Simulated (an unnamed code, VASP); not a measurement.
## Two plane-wave programs on Nb3Sn

```
CELL_PARAMETERS angstrom
5.28210 0.00000 0.00000
0.00000 5.28210 0.00000
0.00000 0.00000 5.28210
ATOMIC_POSITIONS crystal
Nb 0.25000 0.00000 0.50000
Nb 0.50000 0.75000 0.00000
Nb 0.75000 0.00000 0.50000
Nb 0.50000 0.25000 0.00000
Nb 0.00000 0.50000 0.75000
Nb 0.00000 0.50000 0.25000
Sn 0.00000 0.00000 0.00000
Sn 0.50000 0.50000 0.50000
```

Alike in both runs: task single point; functional PBE; k mesh 8 × 8 × 8; occupations gaussian, width 0.1 eV; no spin polarisation.

|  | VASP | unnamed code |
| --- | --- | --- |
| version | VASP 6.6.1 | unnamed code |
| potentials or method | VASP PAW PBE potentials, release 64 (Nb_sv, Sn_d) | scalar-relativistic, plane waves, PAW |
| plane-wave cutoff (eV) | 500 | 420 |
| valence electrons in the cell | 106 | 106 |

|  | VASP | unnamed code | unnamed code less VASP |
| --- | --- | --- | --- |
| gap on the k mesh at the Fermi level (eV) | none | none | - |
| pressure (GPa) | 3.3 | 3.5 | +0.25 |

A gap of «none» marks a metal or a gap that the smearing closes.

Cost of the runs:

|  | VASP | unnamed code |
| --- | --- | --- |
| wall time | not given | 31 s |
| run on | 1 core | 1 thread |
| processor | virtual AMD Turin | Arm Neoverse N1 |
| launch command | `mpirun -np 1 vasp_std > vasp.out` | `dft run input.yaml --threads 1 --pin off --max-ram 3072MiB --backend cpu --events-out ev --progress --plain --runs-dir out` |

Each run was timed once on a shared host, so it is rough. A run may also have computed things that aren't shown. The unnamed code was a development build.
